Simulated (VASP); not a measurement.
# CaSe (Fm-3m) in VASP: elastic constants with revPBE

Aim: the elastic constants of CaSe with revPBE.

All numbers are computed with VASP 6.6.1; they aren't measurements. Logs are shortened: lines on timing, memory, paths and dates and some standing lists are left out, and cuts for length are marked.

## 1. The cell of the first run

It takes space group Fm-3m (No. 225, cubic). Conventional cell: a = 5.935 Å, b = 5.935 Å, c = 5.935 Å, α = 90.00°, β = 90.00°, γ = 90.00°. Ca (site symmetry m-3m) has 6 Se at 2.97 Å within 3.9 Å. Se (site symmetry m-3m) has 6 Ca at 2.97 Å within 3.9 Å.

## 2. Elastic constants, revPBE

Input file INCAR:

```
ALGO     = Normal         # electronic algorithm
EDIFF    = 1E-8           # SCF threshold, eV
ENCUT    = 600            # plane-wave cutoff, eV
GGA      = RE             # functional
IBRION   = 6              # ionic algorithm
ISIF     = 3              # what is computed and relaxed
ISMEAR   = 0              # smearing method
LASPH    = T              # aspherical terms in the spheres
LCHARG   = F              # write CHGCAR
LREAL    = F              # projectors in reciprocal space
LWAVE    = F              # write WAVECAR
NELM     = 60             # most SCF steps
NFREE    = 2            
NSW      = 1              # ionic steps
POTIM    = 0.015          # step
PREC     = Accurate       # precision mode
SIGMA    = 0.01           # smearing width, eV
```

Input file KPOINTS:

```
k-points
0
Gamma
  6 6 6
```

Input file POSCAR:

```
CaSe
1.0
    0.0000000000      2.9673799406      2.9673799406
    2.9673799406      0.0000000000      2.9673799406
    2.9673799406      2.9673799406      0.0000000000
Ca Se
1 1
Direct
    0.0000000000      0.0000000000      0.0000000000
    0.5000000000      0.5000000000      0.5000000000
```

Potentials or basis: VASP PAW PBE potentials, release 64 (Ca_sv, Se).

Started as:

```console
> cat potpaw_PBE.64/Ca_sv/POTCAR potpaw_PBE.64/Se/POTCAR > POTCAR
> mpirun -np 1 vasp_std > vasp.out
```

OUTCAR:

```text
EDIFF = 1E-8
   ENCUT = 600
   GGA = RE
   IBRION = 6
   ISIF = 3
   ISMEAR = 0
   LASPH = T
   LREAL = F
   NELM = 60
   NFREE = 2
   NSW = 1
   POTIM = 0.015
   PREC = Accurate

 ion  position               nearest neighbor table
   1  0.000  0.000  0.000-   2 2.97   2 2.97   2 2.97   2 2.97   2 2.97   2 2.97
   2  0.500  0.500  0.500-   1 2.97   1 2.97   1 2.97   1 2.97   1 2.97   1 2.97

  LATTYP: Found a face centered cubic cell.
 ALAT       =     5.9347598812

  Lattice vectors:

 A1 = (   0.0000000000,   2.9673799406,   2.9673799406)
 A2 = (   2.9673799406,   0.0000000000,   2.9673799406)
 A3 = (   2.9673799406,   2.9673799406,   0.0000000000)

Analysis of symmetry for initial positions (statically):
=====================================================================
 Subroutine PRICEL returns:
 Original cell was already a primitive cell.

 Routine SETGRP: Setting up the symmetry group for a
 face centered cubic supercell.

 Subroutine GETGRP returns: Found 48 space group operations
 (whereof 48 operations were pure point group operations)
 out of a pool of 48 trial point group operations.

The static configuration has the point symmetry O_h .

Analysis of symmetry for dynamics (positions and initial velocities):
=====================================================================
 Subroutine PRICEL returns:
 Original cell was already a primitive cell.

 Routine SETGRP: Setting up the symmetry group for a
 face centered cubic supercell.

 Subroutine GETGRP returns: Found 48 space group operations
 (whereof 48 operations were pure point group operations)
 out of a pool of 48 trial point group operations.

The dynamic configuration has the point symmetry O_h .

 Subroutine INISYM returns: Found 48 space group operations
 (whereof 48 operations are pure point group operations),
 and found     1 'primitive' translations

[... 346 lines left out ...]
     11       6.2403      0.00000
     12       6.2403      0.00000
[... 331 lines left out ...]
 k-point    24 :       0.0000   -0.3333    0.3333
  band No.  band energies     occupation
      1     -37.4006      2.00000
      2     -18.4224      2.00000
      3     -18.4103      2.00000
      4     -18.3726      2.00000
      5      -8.6181      2.00000
      6       0.0901      2.00000
      7       0.4469      2.00000
      8       1.3092      2.00000
      9       6.4842      0.00000
     10       7.9247      0.00000
     11       7.9767      0.00000
     12       8.0051      0.00000

 [... further k-points ...]
[... 5 lines left out ...]
  --------------------------------------------------------------------------------------
  -------------------------------------------------------------------------------------
  Total        0.7375528      0.7327959      0.7327959      0.0000000      0.0000000      0.0000000
  in kB       22.6127956     22.4669530     22.4669530      0.0000000      0.0000000      0.0000000
  external PRESSURE =      22.5155672 kB  Pullay stress =       0.0000000 kB
[... 17 lines left out ...]
  FREE ENERGIE OF THE ION-ELECTRON SYSTEM (eV)
  ---------------------------------------------------
  free  energy   TOTEN  =        -8.9582721894 eV

  energy  without entropy=       -8.9582721894  energy(sigma->0) =       -8.95827219

 INTERNAL STRAIN TENSORS FROM STRAINED CELLS
 ============================================

 INTERNAL STRAIN TENSOR FOR ION    1 for displacements in x,y,z  (eV/Angst):
          X           Y           Z          XY          YZ          ZX
  --------------------------------------------------------------------------------
  x     0.00000     0.00000     0.00000     0.00000    -0.00000     0.00000
  y    -0.00000     0.00000    -0.00000     0.00000     0.00000     0.00000
  z     0.00000     0.00000    -0.00000     0.00000    -0.00000    -0.00000

 INTERNAL STRAIN TENSORS FROM DISPLACED ATOMS
 ============================================

 INTERNAL STRAIN TENSOR FOR ION    1 for displacements in x,y,z  (eV/Angst):
          X           Y           Z          XY          YZ          ZX
  --------------------------------------------------------------------------------
  x     0.00000     0.00000     0.00000     0.00000     0.00000     0.00000
  y     0.00000     0.00000     0.00000     0.00000     0.00000     0.00000
  z     0.00000     0.00000     0.00000     0.00000     0.00000     0.00000

 INTERNAL STRAIN TENSOR FOR ION    2 for displacements in x,y,z  (eV/Angst):
          X           Y           Z          XY          YZ          ZX
  --------------------------------------------------------------------------------
  x     0.00000     0.00000     0.00000     0.00000     0.00000     0.00000
  y     0.00000     0.00000     0.00000     0.00000     0.00000     0.00000
  z     0.00000     0.00000     0.00000     0.00000     0.00000     0.00000

 Eigenvectors and eigenvalues of the dynamical matrix
 ----------------------------------------------------

   1 f  =    5.313441 THz    33.385332 2PiTHz  177.237299 cm-1    21.974615 meV
             X         Y         Z           dx          dy          dz
      0.000000  0.000000  0.000000     0.000000   -0.814577   -0.000000
      2.967380  2.967380  2.967380    -0.000000    0.580056   -0.000000
[... 21 lines left out ...]
   6 f/i=    0.001225 THz     0.007694 2PiTHz    0.040849 cm-1     0.005065 meV
             X         Y         Z           dx          dy          dz
      0.000000  0.000000  0.000000     0.007394   -0.120038   -0.567451
      2.967380  2.967380  2.967380     0.010384   -0.168570   -0.796876

--------------------------------------------------------------------------------------------------------

 ELASTIC MODULI CONTR FROM IONIC RELAXATION (kBar)
 Direction    XX          YY          ZZ          XY          YZ          ZX
 --------------------------------------------------------------------------------
 XX           0.0000      0.0000      0.0000      0.0000      0.0000      0.0000
 YY           0.0000      0.0000      0.0000      0.0000      0.0000      0.0000
 ZZ           0.0000      0.0000      0.0000      0.0000      0.0000      0.0000
 XY           0.0000      0.0000      0.0000      0.0000      0.0000      0.0000
 YZ           0.0000      0.0000      0.0000      0.0000      0.0000      0.0000
 ZX           0.0000      0.0000      0.0000      0.0000      0.0000      0.0000
 --------------------------------------------------------------------------------

 TOTAL ELASTIC MODULI (kBar)
 Direction    XX          YY          ZZ          XY          YZ          ZX
 --------------------------------------------------------------------------------
 XX        1143.9331    194.3697    194.3697     -0.0000      0.0000      0.0000
 YY         194.3697   1143.9331    194.3697     -0.0000      0.0000      0.0000
 ZZ         194.3697    194.3697   1143.9331      0.0000      0.0000      0.0000
 XY          -0.0000     -0.0000      0.0000    267.6897     -0.0000      0.0000
 YZ           0.0000      0.0000      0.0000     -0.0000    267.6897      0.0000
 ZX           0.0000      0.0000      0.0000      0.0000      0.0000    267.6897
 --------------------------------------------------------------------------------
```

stdout:

```text
POSCAR found type information on POSCAR CaSe
 POSCAR found :  2 types and       2 ions
 scaLAPACK will be used
 -----------------------------------------------------------------------------
|                                                                             |
|                                                                             |
|     You enforced a specific xc type in the INCAR file but a different       |
|     I HOPE YOU KNOW WHAT YOU ARE DOING!                                     |
|                                                                             |
[... 33 lines left out ...]
 Finite differences progress:
 bond charge predicted
 Finite differences progress:
 bond charge predicted
 Finite differences progress:
 bond charge predicted
 Finite differences progress:
 bond charge predicted
 Finite differences progress:
 bond charge predicted
 Finite differences progress:
```

Wall time 13 min (1 thread of AMD EPYC 7R13 (Zen 3), shared host); peak memory 0.24 GiB.

What came out:

- Elastic constants C11, C12, C44: 117, 22, 27 GPa
- Voigt bulk modulus: 53 GPa
- Highest phonon frequency at Γ, LO-TO splitting left out: 177 cm⁻¹

Phonon frequencies in cm⁻¹ (negative: imaginary):
```tsv
q point	frequencies
(0.000, 0.000, 0.000)	0 0 0 177 177 177
```

Elastic tensor in Voigt notation (GPa, in the Cartesian axes of the cell as first typed):
```
117  22  22   0   0   0
 22 117  22   0   0   0
 22  22 117   0   0   0
  0   0   0  27   0   0
  0   0   0   0  27   0
  0   0   0   0   0  27
```

Clamped-ion elastic tensor (GPa):
```
117  22  22   0   0   0
 22 117  22   0   0   0
 22  22 117   0   0   0
  0   0   0  27   0   0
  0   0   0   0  27   0
  0   0   0   0   0  27
```

Note on the elastic constants: the cell is under a pressure of 2.2 GPa, the mean of the first three numbers on OUTCAR's first "in kB" line. That line isn't among those quoted here. By the convention of its IBRION = 6 tables, VASP leaves the pressure out of the nine constants of the upper-left block (C11, C12, …, C33). The slopes of stress against strain, which give the moduli and decide stability, include it. So 2.2 GPa was added to those nine, and the others, such as C44, are unchanged. That makes C11 117 GPa in place of 114, and the Voigt bulk modulus 53 GPa in place of 51. The table in the OUTCAR excerpt is as VASP printed it.

Caveat: the cell is under stress, which shifts elastic constants; the PAW data sets were made with another functional, which shifts forces and pressure a little.
